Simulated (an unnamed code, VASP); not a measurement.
## BaSi3: VASP beside the unnamed code

```
CELL_PARAMETERS angstrom
3.91478 -0.00904 -0.00071
-0.00904 4.11150 0.00045
-0.00142 0.00090 11.97604
ATOMIC_POSITIONS crystal
Ba 0.99111 0.03860 0.04265
Ba 0.99649 0.96046 0.54276
Si 0.99220 0.56433 0.27107
Si 0.49091 0.54446 0.89884
Si 0.48857 0.97158 0.27909
Si 0.99570 0.43424 0.77108
Si 0.49637 0.45477 0.39885
Si 0.49994 0.02763 0.77913
```

Change from the starting cell: atoms moved at random (sigma 0.05 Å), then relaxed.

Alike in both runs: functional PBE; k mesh 6 × 6 × 3; occupations gaussian, width 0.05 eV; no spin polarisation.

The unnamed code relaxed the structure, and its values are those at the end. VASP's run is a single point on that final structure, the one shown.

|  | VASP | unnamed code |
| --- | --- | --- |
| version | VASP 6.6.1 | unnamed code |
| potentials or method | VASP PAW PBE potentials, release 64 (Ba_sv, Si), cutoff 520 eV | scalar-relativistic, plane waves, PAW |
| valence electrons in the cell | 44 | 44 |

```csv
,VASP,unnamed code,unnamed code less VASP
gap on the k mesh at the Fermi level (eV),none,none,-
pressure (GPa),0.4,0.0,-0.39
rms of the force components (eV/Å),0.025,0.005,-0.0201
```

A gap of «none» marks a metal or a gap that the smearing closes.

Spin-orbit coupling is off throughout.

Cost of the runs:

- unnamed code: 5.1 min of wall time on 2 threads of an Arm Neoverse V2, started by `dft run input.yaml --threads 2 --pin off --max-ram 2662MiB --backend cpu --events-out ev --progress --plain --runs-dir out`.

Each time is that of a single run on a host shared with other jobs, which can slow it. The unnamed code's time covers its whole relaxation, of 17 steps. The unnamed code was a development build. These times show the scale of the cost.
